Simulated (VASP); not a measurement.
A run of VASP 6.6.1 is set up as follows.

Contents of INCAR:

```
ALGO     = Normal         # electronic algorithm
DIPOL    = 0.5 0.5 0.349
EDIFF    = 1E-7           # SCF threshold, eV
EDIFFG   = -0.003         # ionic threshold
ENCUT    = 450            # plane-wave cutoff, eV
GGA      = PE             # functional
GGA_COMPAT= F            
IBRION   = 2              # ionic algorithm
IDIPOL   = 3            
ISIF     = 2              # what is computed and relaxed
ISMEAR   = 0              # smearing method
IVDW     = 12             # dispersion correction
LASPH    = T              # aspherical terms in the spheres
LCHARG   = F              # write CHGCAR
LDIPOL   = T            
LREAL    = F              # projectors in reciprocal space
LWAVE    = F              # write WAVECAR
NELM     = 120            # most SCF steps
NELMDL   = -8           
NELMIN   = 4            
NSW      = 40             # ionic steps
PREC     = Accurate       # precision mode
SIGMA    = 0.05           # smearing width, eV
```

File KPOINTS:

```
k-points
0
Gamma
  6 6 1
```

The input POSCAR:

```
GaSb
1.0
    4.3491655207      0.0000000000      0.0000000000
   -2.1745827604      3.7664878262      0.0000000000
    0.0000000000      0.0000000000     18.9102906451
Ga Sb
2 2
Selective dynamics
Direct
    0.3333333333      0.6666666667      0.2854200025  F F T
    1.1111111111      0.5555555556      0.4611422224  F F T
    0.6666666667      0.3333333333      0.2379656709  F F F
    0.7777777778      0.8888888889      0.4126943409  F F T
```

Potentials or basis: VASP PAW PBE potentials, release 64 (Ga_d, Sb).

Command:

```bash
$ cat potpaw_PBE.64/Ga_d/POTCAR potpaw_PBE.64/Sb/POTCAR > POTCAR
$ mpirun -np 1 vasp_std > vasp.out
```

**Question.** Estimate the dispersion energy per atom.

**Answer.** -0.232 eV.

**Question.** Estimate the energy gained by relaxing.

**Answer.** 0.7 meV/atom.

**Question.** Predict the band gap on the k mesh.

**Answer.** 0.22 eV (least direct gap 0.49 eV).

Final structure:
```
Ga Sb
1.0
     4.34917    0.00000    0.00000
    -2.17458    3.76649    0.00000
     0.00000    0.00000   18.91029
Ga Sb
2 2
Cartesian
  0.0000 2.5110 5.3968
  -0.7249 2.0925 8.6810
  2.1746 1.2555 4.5000
  1.4497 3.3480 7.8094
```

Caveat: the cell differs from its parent crystal (layers slid over each other); semilocal functionals underestimate gaps, and a narrow one can read as zero; spin-orbit coupling is left out, which moves the levels of the heavy elements.

Cost: the PBE+D3(BJ) relaxation behind this (4 atoms in its input) needed 25 min of wall time on one MPI rank of Intel Xeon 8259CL. The host was shared, so the time is rough.
